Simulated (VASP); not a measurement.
Crystal: Tc3Mo.

```
Tc Mo
1.0
     3.91432    0.00000    0.00000
     0.00000    3.91432    0.00000
     0.00000    0.00000    3.91432
Tc Mo
3 1
Direct
  0.00000 0.50000 0.50000
  0.50000 0.00000 0.50000
  0.50000 0.50000 0.00000
  0.00000 0.00000 0.00000
```

* Program: VASP 6.6.1
* Task: relaxation of cell and atoms
* Functional: BLYP
* Dispersion: D3(BJ)
* Potentials or basis: VASP PAW PBE potentials, release 64 (Tc_pv, Mo_sv)
* Cutoff: 500 eV
* k mesh: 7 × 7 × 7
* Occupations: methfessel-paxton, width 0.1 eV
* Spin: no spin polarisation

At the start: pressure -7.5 GPa; volume 14.99 Å³/atom.

Question: How do energy, volume and symmetry change on relaxing?

Answer: Over 4 steps the energy falls by 9.7 meV/atom and the volume is 14.59 Å³/atom (-2.7 %); space group Pm-3m (No. 221, to 0.1 Å) before and after.

The path:
| step | energy change (eV) | largest force (eV/Å) | pressure (GPa) | volume (Å³) |
| --- | --- | --- | --- | --- |
| 1 | 0.0000 | 0.0000 | -7.54 | 59.97 |
| 2 | 0.2940 | 0.0000 | 26.38 | 54.06 |
| 3 | -0.0386 | 0.0000 | -0.25 | 58.42 |
| 4 | -0.0387 | 0.0000 | -0.03 | 58.37 |

Final structure:
```cif
data_structure
_symmetry_space_group_name_H-M 'P 1'
_symmetry_Int_Tables_number 1
_cell_length_a 3.8792
_cell_length_b 3.8792
_cell_length_c 3.8792
_cell_angle_alpha 90.000
_cell_angle_beta 90.000
_cell_angle_gamma 90.000
_cell_volume 58.37
loop_
_atom_site_label
_atom_site_type_symbol
_atom_site_fract_x
_atom_site_fract_y
_atom_site_fract_z
_atom_site_occupancy
Tc1 Tc 0.00000 0.50000 0.50000 1
Tc2 Tc 0.50000 0.00000 0.50000 1
Tc3 Tc 0.50000 0.50000 0.00000 1
Mo1 Mo 0.00000 0.00000 0.00000 1
```

Caveat: the dispersion term is far too large for a dense solid, which distorts pressure and volume; the PAW data sets were made with another functional, which shifts forces and pressure a little.

Time and hardware: the BLYP+D3(BJ) cell relaxation behind this (4 atoms in its input) took 4 min of wall time on one MPI rank of Intel Xeon 8481C. Launch command: `mpirun -np 1 vasp_std > vasp.out`. The host was shared with other jobs, which can slow a run.
